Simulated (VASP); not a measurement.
CoSn: single point with PBE

CoSn:

```
CELL_PARAMETERS angstrom
4.97879 0.00000 0.00000
-2.48939 4.31176 0.00000
0.00000 0.00000 4.38258
ATOMIC_POSITIONS crystal
Co 0.00000 0.50000 0.00000
Co 0.50000 0.50000 0.00000
Co 0.50000 0.00000 0.00000
Sn 0.66667 0.33333 0.50000
Sn 0.33333 0.66667 0.50000
Sn 0.00000 0.00000 0.00000
```

This cell differs from its parent crystal: biaxial strain in the a-b plane: -6.0 %.

- Program: VASP 6.6.1
- Task: single point
- Functional: PBE
- Potentials or basis: VASP PAW PBE potentials, release 64 (Co, Sn_d)
- Cutoff: 520 eV
- k mesh: 12 × 12 × 8
- Occupations: gaussian, width 0.1 eV
- Spin: no spin polarisation

* Pressure: 15.6 GPa
* Band gap on the k mesh: zero (an odd number of electrons rules out a gap without spin polarisation)

Stress tensor (GPa, compression positive):
```
23.64  0.00  0.00
 0.00 23.64  0.00
 0.00  0.00 -0.54
```

Levels at points of the mesh, in eV from the Fermi level:
```tsv
k point	band 32	band 33	band 34	band 35	band 36	band 37
(0.00, 0.00, 0.00)	-0.38	-0.19	-0.19	0.83	0.85	1.51
(0.50, 0.00, 0.00)	-0.34	-0.23	0.73	0.94	1.49	1.58
(0.00, 0.00, 0.50)	-0.43	-0.33	-0.33	-0.25	-0.25	0.19
(0.50, 0.00, 0.50)	-0.83	-0.54	-0.33	-0.30	0.02	0.54
```

Wall time 5.5 min on 1 thread of Intel(R) Xeon(R) Platinum 8488C (Sapphire Rapids), with other jobs on the host, peak memory 0.45 GiB.

Caveat: the cell differs from its parent crystal (biaxial strain in the a-b plane: -6.0 %); the stress differs along the axes, from -1 to 24 GPa; spin-orbit coupling is left out, which moves the levels of the heavy elements; the run has no spin polarisation. Spin polarisation is off, so any magnetic state and its effect on volume and gap are missing.
